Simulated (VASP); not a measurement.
Write the native input for VASP 6.6.1 that does the following.

```yaml
Task: single point
Functional: PBE
Potentials_or_basis: VASP PAW PBE potentials, release 64 (Ba_sv, Ag, As)
Cutoff: 520 eV
k_mesh: 8 × 8 × 4
Occupations: gaussian, width 0.1 eV
Spin: no spin polarisation
Dipole_correction: no
Further_INCAR_settings: ALGO = Fast; EDIFF = 1e-06; NBANDS = 53
```

The structure of BaAg2As2 lies in POSCAR:

```
BaAg2As2
1.0
    4.5152190932      0.0000000000      0.0000000000
    0.0000000000      4.5152190932      0.0000000000
    0.0000000000      0.0000000000     11.5129504582
Ba Ag As
2 4 4
Direct
    0.0000000000      0.0000000000      0.0000000000
    0.5000000000      0.5000000000      0.5000000000
    0.0000000000      0.5000000000      0.2500000000
    0.5000000000      0.0000000000      0.2500000000
    0.5000000000      0.0000000000      0.7500000000
    0.0000000000      0.5000000000      0.7500000000
    0.0000000000      0.0000000000      0.3842160930
    0.5000000000      0.5000000000      0.1157839070
    0.5000000000      0.5000000000      0.8842160930
    0.0000000000      0.0000000000      0.6157839070
```

This cell differs from its parent crystal: biaxial strain in the a-b plane: -1.5 %.

These files were run (other wordings do the same):

INCAR

```
ALGO = Fast ; EDIFF = 1E-6
ENCUT = 520 ; GGA = PE
ISIF = 2 ; ISMEAR = 0
LASPH = T ; LCHARG = F
LREAL = F ; LWAVE = F
NBANDS = 53 ; NELM = 100
PREC = Accurate ; SIGMA = 0.1
```

KPOINTS

```
k-points
0
Gamma
  8 8 4
```

Potentials or basis: VASP PAW PBE potentials, release 64 (Ba_sv, Ag, As).

The run is started by

```sh
$ cat potpaw_PBE.64/Ba_sv/POTCAR potpaw_PBE.64/Ag/POTCAR potpaw_PBE.64/As/POTCAR > POTCAR
$ mpirun -np 1 vasp_std > vasp.out
```

It gave:

```json
{"Pressure": "1.6 GPa", "Largest force": "0.028 eV/Å", "Band gap on the k mesh": "zero (bands 42 and 43 overlap by 0.96 eV)"}
```

Caveat: the cell differs from its parent crystal (biaxial strain in the a-b plane: -1.5 %); spin-orbit coupling is left out, which moves the levels of the heavy elements.

Run time: 7.4 min on 1 thread of Intel(R) Xeon(R) 6975P-C (Granite Rapids), on a shared host, peak memory 0.65 GiB.
